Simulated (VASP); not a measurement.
Wanted: the native input for a VASP 6.6.1 run.

```yaml
Task: relaxation of cell and atoms
Functional: PBEsol
Potentials_or_basis: VASP PAW PBE potentials, release 64 (Sr_sv)
Cutoff: 600 eV
k_mesh: 12 × 12 × 12
Occupations: fermi-dirac, width 0.05 eV
Spin: no spin polarisation
Target_pressure: 0.28 GPa
Dipole_correction: no
Further_INCAR_settings: ALGO = Normal; EDIFF = 1e-07; IBRION = 2; EDIFFG = -0.005; NSW = 60; ISIF = 3
```

The structure of Sr lies in POSCAR:

```
Sr
1.0
   -2.3326842031      2.3326842031      2.3326842031
    2.3326842031     -2.3326842031      2.3326842031
    2.3326842031      2.3326842031     -2.3326842031
Sr
1
Direct
    0.0000000000      0.0000000000      0.0000000000
```

This isn't the form of Sr at room conditions, which is fcc.

The input as run:

INCAR

```
ALGO     = Normal         # electronic algorithm
EDIFF    = 1E-7           # SCF threshold, eV
EDIFFG   = -0.005         # ionic threshold
ENCUT    = 600            # plane-wave cutoff, eV
GGA      = PS             # functional
IBRION   = 2              # ionic algorithm
ISIF     = 3              # what is computed and relaxed
ISMEAR   = -1             # smearing method
LASPH    = True           # aspherical terms in the spheres
LCHARG   = False          # write CHGCAR
LREAL    = False          # projectors in reciprocal space
LWAVE    = False          # write WAVECAR
NELM     = 80             # most SCF steps
NSW      = 60             # ionic steps
PREC     = Accurate       # precision mode
PSTRESS  = 2.8000000000000003
SIGMA    = 0.05           # smearing width, eV
```

KPOINTS

```
k-points
0
Gamma
  12 12 12
```

Potentials or basis: VASP PAW PBE potentials, release 64 (Sr_sv).

The run is started by

```sh
$ cat potpaw_PBE.64/Sr_sv/POTCAR > POTCAR
$ mpirun -np 1 vasp_std > vasp.out
```

It gave:

```
Relaxed volume                                             : 49.94 Å³/atom
Relaxed cell                                               : a = 4.018 Å, b = 4.018 Å, c = 4.018 Å, α = 109.47°, β = 109.47°, γ = 109.47°
Space group after relaxing (to 0.1 Å)                      : Im-3m (No. 229)
Energy change on relaxing (the run minimises the enthalpy) : +0.9 meV/atom
Ionic steps                                                : 3
Pressure after relaxing                                    : 0.3 GPa
Band gap on the k mesh                                     : zero (bands 5 and 6 overlap by 0.64 eV)
```

Caveat: the cell is relaxed towards a set pressure, so the run minimises the enthalpy, not the energy; the PAW data sets were made with another functional, which shifts forces and pressure a little.

Run time: 86 s on 1 thread of Oxide Virtual Turin-like Processor, on a shared host, peak memory 0.18 GiB.
